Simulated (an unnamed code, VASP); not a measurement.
**HfRu5: VASP beside the unnamed code**

The input INCAR:

```
SYSTEM = HfRu5
PREC = Accurate
ENCUT = 600
EDIFF = 1E-7
ISMEAR = 0
SIGMA = 0.1
LREAL = .False.
LASPH = .True.
NELM = 100
ALGO = Fast
ISIF = 3
LWAVE = .False.
LCHARG = .False.
GGA = PE
IBRION = 2
NSW = 100
EDIFFG = -0.01
```

The input KPOINTS:

```
regular mesh
0
Gamma
  10 10 10
  0 0 0
```

File POSCAR:

```
HfRu5
1.0
    0.0000000000      3.5965513368      3.5965513368
    3.5965513368      0.0000000000      3.5965513368
    3.5965513368      3.5965513368      0.0000000000
Hf Ru
1 5
Direct
    0.0000000000      0.0000000000      0.0000000000
    0.3752578515      0.8742264454      0.3752578515
    0.3752578515      0.3752578515      0.3752578515
    0.8742264454      0.3752578515      0.3752578515
    0.3752578515      0.3752578515      0.8742264454
    0.7500000000      0.7500000000      0.7500000000
```

Input for the unnamed code:

```yaml
crystal:
  lattice:
    - [0.0, 3.5965513368, 3.5965513368]
    - [3.5965513368, 0.0, 3.5965513368]
    - [3.5965513368, 3.5965513368, 0.0]
  atoms:
    - { symbol: Hf, position: [0.0, 0.0, 0.0] }
    - { symbol: Ru, position: [0.3752578515, 0.8742264454, 0.3752578515] }
    - { symbol: Ru, position: [0.3752578515, 0.3752578515, 0.3752578515] }
    - { symbol: Ru, position: [0.8742264454, 0.3752578515, 0.3752578515] }
    - { symbol: Ru, position: [0.3752578515, 0.3752578515, 0.8742264454] }
    - { symbol: Ru, position: [0.75, 0.75, 0.75] }
basis:
  ecutwfc: 420
kpoints:
  mp_grid: { grid: [10, 10, 10] }
hamiltonian:
  xc: pbe
scf:
  occupations: { method: gaussian, width: 0.1 }
output:
  forces: true
  stress: true
  eigenvalues: true
  write_density: true
  write_potential: true
  elf: true
  volumetric_format: npy
relax:
  adjacent_minimum: "off"
  f_tol: 0.01
  max_steps: 80
  cell: { stress_tol: 0.05 }
```

Alike in both runs: task relaxation of cell and atoms; functional PBE; k mesh 10 × 10 × 10; occupations gaussian, width 0.1 eV; no spin polarisation.

|  | VASP | unnamed code |
| --- | --- | --- |
| version | VASP 6.6.1 | unnamed code |
| potentials or method | VASP PAW PBE potentials, release 64 (Hf_pv, Ru_pv) | scalar-relativistic, plane waves, PAW |
| plane-wave cutoff (eV) | 600 | 420 |
| valence electrons in the cell | 80 | 106 |

The unnamed code gave:

| Quantity | Value |
| --- | --- |
| gap on the k mesh at the Fermi level, each at its own relaxed structure (eV) | none |
| relaxed volume (Å³/atom) | 15.53 |
| relaxed length of the cell vector where the two differ most in proportion (Å) | 5.089 |

Q: Estimate VASP's values.

A: gap on the k mesh at the Fermi level, each at its own relaxed structure (eV): none; relaxed volume (Å³/atom): 15.50; relaxed length of the cell vector where the two differ most in proportion (Å): 5.085.

A gap of «none» marks a metal or a gap that the smearing closes. VASP's potentials hold 80 valence electrons a cell and the unnamed code's 106, so a difference there can come from the potentials and not from the codes.

Neither program's run includes spin-orbit coupling.

Cost of the runs:

- unnamed code: 31 s of wall time on 1 thread of an AMD EPYC 9R45 (Zen 5), started by `dft run input.yaml --threads 1 --pin off --max-ram 2560MiB --backend cpu --events-out ev --progress --plain --runs-dir out`.

Each time is that of a single run on a shared host, so it is rough. The unnamed code's time covers its whole relaxation, of 4 steps. The unnamed code was a development build.
